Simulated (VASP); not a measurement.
# BeTe (P1) in VASP: further runs

The runs below take BeTe through single point, with PBE.

All numbers are computed with VASP 6.6.1; they aren't measurements. Logs are shortened: lines on timing, memory, paths and dates and some standing lists are left out, and cuts for length are marked.

### Step 1. The cell of the first run

The typed cell holds 16 atoms: a = 8.027 Å, b = 8.027 Å, c = 8.027 Å, α = 60.00°, β = 60.00°, γ = 60.00°.

### Step 2. Single point, PBE

Input file INCAR:

```
SYSTEM = BeTe
ALGO     = Normal         ! electronic algorithm
EDIFF    = 1E-7           ! SCF threshold, eV
ENCUT    = 520            ! plane-wave cutoff, eV
GGA      = PE             ! functional
ISIF     = 2              ! what is computed and relaxed
ISMEAR   = -1             ! smearing method
LASPH    = .True.         ! aspherical terms in the spheres
LCHARG   = .False.        ! write CHGCAR
LREAL    = Auto         
LWAVE    = .False.        ! write WAVECAR
NBANDS   = 46             ! bands
NELM     = 60             ! most SCF steps
PREC     = Accurate       ! precision mode
SIGMA    = 0.02           ! smearing width, eV
```

Input file KPOINTS:

```
k-points
0
Gamma
  2 2 2
  0 0 0
```

Input file POSCAR:

```
BeTe
1.0
    0.0000000000      5.6762740000      5.6762740000
    5.6762740000      0.0000000000      5.6762740000
    5.6762740000      5.6762740000      0.0000000000
Be Te
8 8
Direct
    0.0013386422     -0.0118388401      0.0108181000
   -0.0019481089     -0.0081051408      0.5051147989
   -0.0189299354      0.5000915213      0.0120370334
    0.0051969831      0.5038149145      0.5031151597
    0.4924797499      0.0149048478     -0.0092571289
    0.4949827123      0.0033145863      0.4942554746
    0.4936399300      0.4924907607      0.0146644612
    0.5047721445      0.5100611775      0.4952460012
    0.1246984377      0.1255856395      0.1258934118
    0.1233962631      0.1274387036      0.6247786840
    0.1264683488      0.6235107748      0.1239469765
    0.1217884302      0.6186231496      0.6331106462
    0.6267412391      0.1251481165      0.1237066780
    0.6284784702      0.1246821418      0.6221512563
    0.6189865923      0.6290687342      0.1320414589
    0.6238387188      0.6335440291      0.6174896596
```

Potentials or basis: VASP PAW PBE potentials, release 64 (Be, Te).

On the command line:

```console
$ cat potpaw_PBE.64/Be/POTCAR potpaw_PBE.64/Te/POTCAR > POTCAR
$ mpirun -np 1 vasp_std > vasp.out
```

OUTCAR:

```text
SYSTEM = BeTe
   EDIFF = 1E-7
   ENCUT = 520
   GGA = PE
   ISIF = 2
   ISMEAR = -1
   LASPH = .True.
   LREAL = Auto
   NELM = 60
   PREC = Accurate

 ion  position               nearest neighbor table
   1  0.001  0.988  0.011-  11 2.39  13 2.46   9 2.47  10 2.53
   2  0.998  0.992  0.505-  14 2.42  12 2.45   9 2.49  10 2.50
   3  0.981  0.500  0.012-  15 2.37   9 2.46  12 2.49  11 2.50
   4  0.005  0.504  0.503-  12 2.37  10 2.47  11 2.49  16 2.50
   5  0.492  0.015  0.991-   9 2.41  14 2.42  13 2.48  15 2.53
   6  0.495  0.003  0.494-  16 2.42  13 2.43  10 2.44  14 2.51
[... 8 lines left out ...]
  15  0.619  0.629  0.132-   3 2.37   8 2.38   7 2.49   5 2.53
  16  0.624  0.634  0.617-   8 2.39   6 2.42   4 2.50   7 2.60

  LATTYP: Found a face centered cubic cell.
 ALAT       =    11.3525480000

  Lattice vectors:

 A1 = (   0.0000000000,   5.6762740000,   5.6762740000)
 A2 = (   5.6762740000,   0.0000000000,   5.6762740000)
 A3 = (   5.6762740000,   5.6762740000,   0.0000000000)

Analysis of symmetry for initial positions (statically):
=====================================================================
 Subroutine PRICEL returns:
 Original cell was already a primitive cell.

 Routine SETGRP: Setting up the symmetry group for a
 face centered cubic supercell.

 Subroutine GETGRP returns: Found  1 space group operations
 (whereof  1 operations were pure point group operations)
 out of a pool of 48 trial point group operations.

The static configuration has the point symmetry C_1 .

Analysis of symmetry for dynamics (positions and initial velocities):
=====================================================================
 Subroutine PRICEL returns:
 Original cell was already a primitive cell.

 Routine SETGRP: Setting up the symmetry group for a
 face centered cubic supercell.

 Subroutine GETGRP returns: Found  1 space group operations
 (whereof  1 operations were pure point group operations)
 out of a pool of 48 trial point group operations.

The dynamic configuration has the point symmetry C_1 .

 Subroutine INISYM returns: Found  1 space group operations
 (whereof  1 operations are pure point group operations),
 and found     1 'primitive' translations

----------------------------------------------------------------------------------------

                                     Primitive cell

  volume of cell :     365.7801

  direct lattice vectors                    reciprocal lattice vectors
     0.000000000  5.676274000  5.676274000    -0.088085952  0.088085952  0.088085952
     5.676274000  0.000000000  5.676274000     0.088085952 -0.088085952  0.088085952
     5.676274000  5.676274000  0.000000000     0.088085952  0.088085952 -0.088085952

  length of vectors
     8.027463675  8.027463675  8.027463675     0.152569345  0.152569345  0.152569345

  position of ions in fractional coordinates (direct lattice)
     0.001338642  0.988161160  0.010818100
     0.998051891  0.991894859  0.505114799
     0.981070065  0.500091521  0.012037033
     0.005196983  0.503814914  0.503115160
     0.492479750  0.014904848  0.990742871
     0.494982712  0.003314586  0.494255475
[... 8 lines left out ...]
     0.618986592  0.629068734  0.132041459
     0.623838719  0.633544029  0.617489660

  ion indices of the primitive-cell ions
   primitive index   ion index
                 1           1
                 2           2
                 3           3
                 4           4
                 5           5
                 6           6
[... 8 lines left out ...]
                15          15
                16          16

----------------------------------------------------------------------------------------

 KPOINTS: k-points

Automatic generation of k-mesh.
 Grid dimensions read from file:
 generate k-points for:    2    2    2

 Generating k-lattice:

  Cartesian coordinates                     Fractional coordinates (reciprocal lattice)
    -0.044042976  0.044042976  0.044042976     0.500000000  0.000000000  0.000000000
     0.044042976 -0.044042976  0.044042976     0.000000000  0.500000000  0.000000000
     0.044042976  0.044042976 -0.044042976     0.000000000  0.000000000  0.500000000

  Length of vectors
     0.076284672  0.076284672  0.076284672

  Shift w.r.t. Gamma in fractional coordinates (k-lattice)
     0.000000000  0.000000000  0.000000000

 Subroutine IBZKPT returns following result:
 ===========================================

 Found      8 irreducible k-points:

 Following reciprocal coordinates:
            Coordinates               Weight
  0.000000  0.000000  0.000000      1.000000
  0.500000  0.000000  0.000000      1.000000
  0.000000  0.500000  0.000000      1.000000
  0.000000  0.000000  0.500000      1.000000
  0.500000  0.500000  0.500000      1.000000
  0.500000  0.500000  0.000000      1.000000
  0.000000  0.500000  0.500000      1.000000
  0.500000  0.000000  0.500000      1.000000
   k-points           NKPTS =      8   k-points in BZ     NKDIM =      8   number of bands    NBANDS=     46
   number of dos      NEDOS =    301   number of ions     NIONS =     16
   total plane-waves  NPLWV = 216000
   dimension x,y,z NGX =    60 NGY =   60 NGZ =   60
   dimension x,y,z NGXF=   120 NGYF=  120 NGZF=  120
   ions per type =               8   8
   NGX,Y,Z   is equivalent  to a cutoff of  12.43, 12.43, 12.43 a.u.
   NGXF,Y,Z  is equivalent  to a cutoff of  24.85, 24.85, 24.85 a.u.
 SYSTEM =  BeTe
   PREC   = accura    normal or accurate (medium, high low for compatibility)
   ISTART =      0    job   : 0-new  1-cont  2-samecut
   ICHARG =      2    charge: 1-file 2-atom 10-const
   ISPIN  =      1    spin polarized calculation?
   LNONCOLLINEAR =      F non collinear calculations
   LSORBIT =      F    spin-orbit coupling
   LASPH  =      T    aspherical Exc in radial PAW
   ENCUT  =  520.0 eV  38.22 Ry    6.18 a.u.  14.93 14.93 14.93*2*pi/ulx,y,z
   NELM   =     60;   NELMIN=  2; NELMDL= -5     # of ELM steps
   EDIFF  = 0.1E-06   stopping-criterion for ELM
   LREAL  =      T    real-space projection
   EDIFFG = 0.1E-05   stopping-criterion for IOM
   NSW    =      0    number of steps for IOM
   IBRION =     -1    ionic relax: 0-MD 1-quasi-New 2-CG
   NFREE  =      0    steps in history (QN), initial steepest desc. (CG)
   ISIF   =      2    stress and relaxation
   ISYM   =      2    0-nonsym 1-usesym 2-fastsym
   POTIM  = 0.5000    time-step for ionic-motion
   TEBEG  =    0.0;   TEEND  =   0.0 temperature during run
   PSTRESS=    0.0 pullay stress
   NELECT =      64.0000    total number of electrons
   NUPDOWN=      -1.0000    fix difference up-down
   EMIN   =  10.00;   EMAX   =-10.00  energy-range for DOS
   EFERMI =   0.00;   METHOD = LEGACY
   ISMEAR =    -1;   SIGMA  =   0.02  broadening in eV -4-tet -1-fermi 0-gaus
   EFERMI_NEDOS =   21; number of points for ismear=-14 and -15
   IALGO  =     38    algorithm
   IMIX   =      4    mixing-type and parameters
     AMIX     =   0.40;   BMIX     =  1.00
     AMIX_MAG =   1.60;   BMIX_MAG =  1.00
  volume/ion in A,a.u.               =      22.86       154.28
  Fermi-wavevector in a.u.,A,eV,Ry     =   0.915647  1.730322 11.407256  0.838410
  Thomas-Fermi vector in A             =   2.040412
   LORBIT       =      0    0 simple, 1 ext, 2 COOP (PROOUT), +10 PAW based schemes
   GGA     = PE    functional components
   LHFCALC =     F    Hartree Fock is set to
   AEXX    =    0.0000 exact exchange contribution
   IVDW    =     0    specifies the selected vdW correction
   LEPSILON=     F    determine dielectric tensor
   LRPA    =     F    only Hartree local field effects (RPA)
 non-spin polarized calculation
  energy-cutoff  :      520.00
  volume of cell :      365.78
 maximum number of plane-waves:      9864
 NGX is ok and might be reduce to    60
   NGX = 29   NGY = 29   NGZ = 29

 number of electron      64.0000002 magnetization

 Free energy of the ion-electron system (eV)
  ---------------------------------------------------
  ext. energy  EPLUGINS =         0.00000000
  ---------------------------------------------------
  free energy    TOTEN  =       -60.17050067 eV

  energy without entropy =      -60.17050067  energy(sigma->0) =      -60.17050067

 E-fermi :   5.4373     XC(G=0):  -8.9491

 val. band max:        4.9396011056   @ k =   0.0000   0.0000   0.0000
 cond. band min:       6.8096765863   @ k =   0.0000   0.0000   0.0000
 fundamental gap:      1.8700754808
 Fermi energy:         5.4372736271

 k-point     1 :       0.0000    0.0000    0.0000
  band No.  band energies     occupation
      1      -7.2934      2.00000
      2      -6.0508      2.00000
      3      -6.0143      2.00000
      4      -6.0008      2.00000
      5      -5.9678      2.00000
      6      -5.5600      2.00000
[... 36 lines left out ...]
     43       8.4378      0.00000
     44       8.4740      0.00000

 k-point     2 :       0.5000    0.0000    0.0000
  band No.  band energies     occupation
      1      -6.7635      2.00000
      2      -6.7557      2.00000
      3      -5.8888      2.00000
      4      -5.8543      2.00000
      5      -5.8246      2.00000
      6      -5.7936      2.00000
[... 36 lines left out ...]
     43       9.3944      0.00000
     44       9.4583      0.00000

 k-point     3 :       0.0000    0.5000    0.0000
  band No.  band energies     occupation
      1      -6.7803      2.00000
      2      -6.7390      2.00000
      3      -5.8862      2.00000
      4      -5.8620      2.00000
      5      -5.8373      2.00000
      6      -5.7694      2.00000
[... 224 lines left out ...]
     43      10.2116      0.00000
     44      10.2339      0.00000

 k-point     8 :       0.5000    0.0000    0.5000
  band No.  band energies     occupation
      1      -6.6068      2.00000
      2      -6.5567      2.00000
      3      -6.1243      2.00000
      4      -6.0753      2.00000
      5      -6.0608      2.00000
      6      -6.0057      2.00000
[... 36 lines left out ...]
     43      10.2473      0.00000
     44      10.2669      0.00000
 [bands above 44 left out]

------------------------ aborting loop because EDIFF is reached ----------------------------------------

  FORCE on cell =-STRESS in cart. coord.  units (eV):
  Direction    XX          YY          ZZ          XY          YZ          ZX
  --------------------------------------------------------------------------------------
  -------------------------------------------------------------------------------------
  Total        1.0740915      0.9686502      0.8078493     -0.4355195      0.3582521     -0.0830151
  in kB        4.7046985      4.2428485      3.5385139     -1.9076474      1.5692034     -0.3636201
  external PRESSURE =       4.1620203 kB  Pullay stress =       0.0000000 kB

 VOLUME and BASIS-vectors are now :
 -----------------------------------------------------------------------------
  energy-cutoff  :      520.00
  volume of cell :      365.78
      direct lattice vectors                 reciprocal lattice vectors
     0.000000000  5.676274000  5.676274000    -0.088085952  0.088085952  0.088085952
     5.676274000  0.000000000  5.676274000     0.088085952 -0.088085952  0.088085952
     5.676274000  5.676274000  0.000000000     0.088085952  0.088085952 -0.088085952

 POSITION                                       TOTAL-FORCE (eV/Angst)
 -----------------------------------------------------------------------------------
      5.67048      0.06900      5.61667         0.025984     -0.364147      0.486889
      8.49744      8.53239     11.29548         0.046894      0.070933      0.287721
      2.90698      5.63715      8.40748        -0.301479      0.294878      0.429325
      5.71561      2.88532      2.88929        -0.274834     -0.432417     -0.377772
      5.70833      8.41918      2.88005        -0.128253      0.434075     -0.070406
      2.82434      5.61519      2.82847         0.204805      0.190554      0.091503
[... 8 lines left out ...]
      4.32027      4.26304      7.08430        -0.064096     -0.637434     -0.008992
      7.10121      7.04612      7.13725         0.254904      0.662359     -0.159668
 -----------------------------------------------------------------------------------
    total drift:                               -0.001126      0.006535      0.007507

  FREE ENERGIE OF THE ION-ELECTRON SYSTEM (eV)
  ---------------------------------------------------
  free  energy   TOTEN  =       -60.1705006663 eV

  energy  without entropy=      -60.1705006663  energy(sigma->0) =      -60.17050067
```

Run time: 3.1 min. Hardware: 1 thread of Intel Xeon Platinum 8488C (Sapphire Rapids), shared host; peak memory 0.5 GiB.

Results:

```
Free energy            : -60.1705 eV
Pressure               : 0.4 GPa
Largest force          : 0.727 eV/Å
Band gap on the k mesh : 1.87 eV
```

Forces in eV/Å, atoms in the order of the input:
```
Be   0.026 -0.364  0.487
Be   0.047  0.071  0.288
Be  -0.301  0.295  0.429
Be  -0.275 -0.432 -0.378
Be  -0.128  0.434 -0.070
Be   0.205  0.191  0.092
Be  -0.201 -0.241  0.610
Be  -0.010  0.135 -0.612
Te   0.141 -0.071 -0.305
Te   0.055  0.063 -0.261
Te   0.064  0.112 -0.419
Te   0.206  0.256  0.379
Te  -0.113 -0.077 -0.089
Te   0.095 -0.396  0.018
Te  -0.064 -0.637 -0.009
Te   0.255  0.662 -0.160
```

Stress tensor (GPa, compression positive):
```
 0.47 -0.19 -0.04
-0.19  0.42  0.16
-0.04  0.16  0.35
```

Levels at points of the mesh, in eV from the valence-band top:
| k point | band 29 | band 30 | band 31 | band 32 | band 33 | band 34 | band 35 | band 36 |
| --- | --- | --- | --- | --- | --- | --- | --- | --- |
| (0.00, 0.00, 0.00) | -1.02 | -0.13 | -0.07 | 0.00 | 1.87 | 1.92 | 1.97 | 2.52 |
| (0.50, 0.00, 0.00) | -0.79 | -0.72 | -0.68 | -0.63 | 2.81 | 2.83 | 2.88 | 2.93 |
| (0.00, 0.50, 0.00) | -0.82 | -0.78 | -0.65 | -0.62 | 2.77 | 2.81 | 2.83 | 2.92 |
| (0.00, 0.00, 0.50) | -0.92 | -0.74 | -0.68 | -0.63 | 2.75 | 2.79 | 2.84 | 2.86 |
| (0.50, 0.50, 0.50) | -0.86 | -0.82 | -0.67 | -0.56 | 2.79 | 2.80 | 2.84 | 2.85 |
| (0.50, 0.50, 0.00) | -1.28 | -1.27 | -1.23 | -1.14 | 2.52 | 2.54 | 3.59 | 3.62 |
| (0.00, 0.50, 0.50) | -1.29 | -1.26 | -1.21 | -1.14 | 2.53 | 2.53 | 3.59 | 3.62 |
| (0.50, 0.00, 0.50) | -1.28 | -1.28 | -1.20 | -1.17 | 2.53 | 2.54 | 3.60 | 3.62 |

Caveat: the k points lie up to 0.48 Å⁻¹ apart; the atoms stand as in a frame of molecular dynamics; spin-orbit coupling is left out, which moves the levels of the heavy elements. As with any semilocal functional, this PBE gap is likely too small.

### Step 3. Single point, PBE

Input file INCAR:

```
ALGO     = Normal         # electronic algorithm
EDIFF    = 1E-7           # SCF threshold, eV
ENCUT    = 520            # plane-wave cutoff, eV
GGA      = PE             # functional
ISIF     = 2              # what is computed and relaxed
ISMEAR   = -1             # smearing method
LASPH    = T              # aspherical terms in the spheres
LCHARG   = F              # write CHGCAR
LREAL    = Auto         
LWAVE    = F              # write WAVECAR
NBANDS   = 46             # bands
NELM     = 60             # most SCF steps
PREC     = Accurate       # precision mode
SIGMA    = 0.02           # smearing width, eV
```

Input file KPOINTS:

```
k-points
0
Gamma
  2 2 2
```

Input file POSCAR:

```
BeTe
1.0
    0.0000000000      5.6798920000      5.6798920000
    5.6798920000      0.0000000000      5.6798920000
    5.6798920000      5.6798920000      0.0000000000
Be Te
8 8
Direct
    0.0041146029     -0.0064801408      0.0020455495
    0.0001632073      0.0092457744      0.5041472620
    0.0053003649      0.4983046333     -0.0041068563
   -0.0087675083      0.5025904542      0.5008381321
    0.5029365875     -0.0002249162     -0.0062491505
    0.5019258289      0.0042255205      0.4953397882
    0.5103744930      0.4983489123     -0.0084293856
    0.4924368280      0.5055458801      0.5023176497
    0.1280133495      0.1229173019      0.1241979601
    0.1250144369      0.1238887113      0.6298060773
    0.1251956903      0.6144338660      0.1312326009
    0.1148248946      0.6322512822      0.6248661066
    0.6329064884      0.1182530407      0.1206919956
    0.6288276256      0.1285740996      0.6205338059
    0.6308867316      0.6224584024      0.1243792135
    0.6209855751      0.6283904694      0.6214040690
```

Potentials or basis: VASP PAW PBE potentials, release 64 (Be, Te).

On the command line:

```console
$ cat potpaw_PBE.64/Be/POTCAR potpaw_PBE.64/Te/POTCAR > POTCAR
$ mpirun -np 1 vasp_std > vasp.out
```

It took 4.3 min on 1 thread of Intel Xeon Platinum 8488C (Sapphire Rapids), shared host; peak memory 0.5 GiB.

Results (log left out):

* Free energy: -60.3104 eV
* Pressure: 0.1 GPa
* Largest force: 0.528 eV/Å
* Band gap on the k mesh: 1.94 eV

Forces on the atoms (eV/Å):
```
Be  -0.026  0.145 -0.081
Be  -0.404 -0.185 -0.149
Be   0.051  0.010 -0.154
Be  -0.047  0.240  0.033
Be   0.007  0.123 -0.066
Be  -0.002  0.017 -0.015
Be   0.236  0.109 -0.311
Be  -0.190 -0.123 -0.066
Te   0.029  0.061 -0.006
Te   0.086  0.045  0.300
Te  -0.117 -0.007  0.515
Te  -0.168  0.126  0.159
Te   0.262 -0.179  0.059
Te   0.128 -0.181 -0.119
Te   0.020 -0.223 -0.132
Te   0.138  0.021  0.034
```

Stress tensor (GPa, compression positive):
```
 0.11  0.22 -0.09
 0.22  0.13  0.11
-0.09  0.11  0.12
```

Levels at points of the mesh, in eV from the valence-band top:
```tsv
k point	band 28	band 29	band 30	band 31	band 32	band 33	band 34	band 35	band 36	band 37
(0.00, 0.00, 0.00)	-1.09	-1.08	-0.10	-0.07	0.00	1.94	1.95	1.99	2.60	2.63
(0.50, 0.00, 0.00)	-1.92	-0.79	-0.71	-0.68	-0.64	2.83	2.87	2.91	2.95	2.95
(0.00, 0.50, 0.00)	-1.96	-0.76	-0.74	-0.71	-0.65	2.81	2.83	2.89	2.90	2.96
(0.00, 0.00, 0.50)	-1.90	-0.81	-0.71	-0.66	-0.61	2.82	2.90	2.92	2.95	2.98
(0.50, 0.50, 0.50)	-1.93	-0.78	-0.70	-0.67	-0.62	2.83	2.89	2.91	2.96	2.97
(0.50, 0.50, 0.00)	-1.62	-1.25	-1.24	-1.20	-1.15	2.56	2.58	3.63	3.65	3.67
(0.00, 0.50, 0.50)	-1.66	-1.25	-1.20	-1.20	-1.18	2.57	2.57	3.64	3.66	3.67
(0.50, 0.00, 0.50)	-1.66	-1.24	-1.22	-1.21	-1.17	2.56	2.56	3.64	3.66	3.67
```

Caveat: the k points lie up to 0.48 Å⁻¹ apart; the atoms stand as in a frame of molecular dynamics; spin-orbit coupling is left out, which moves the levels of the heavy elements. PBE gaps usually lie below the measured ones, often by a third to a half.
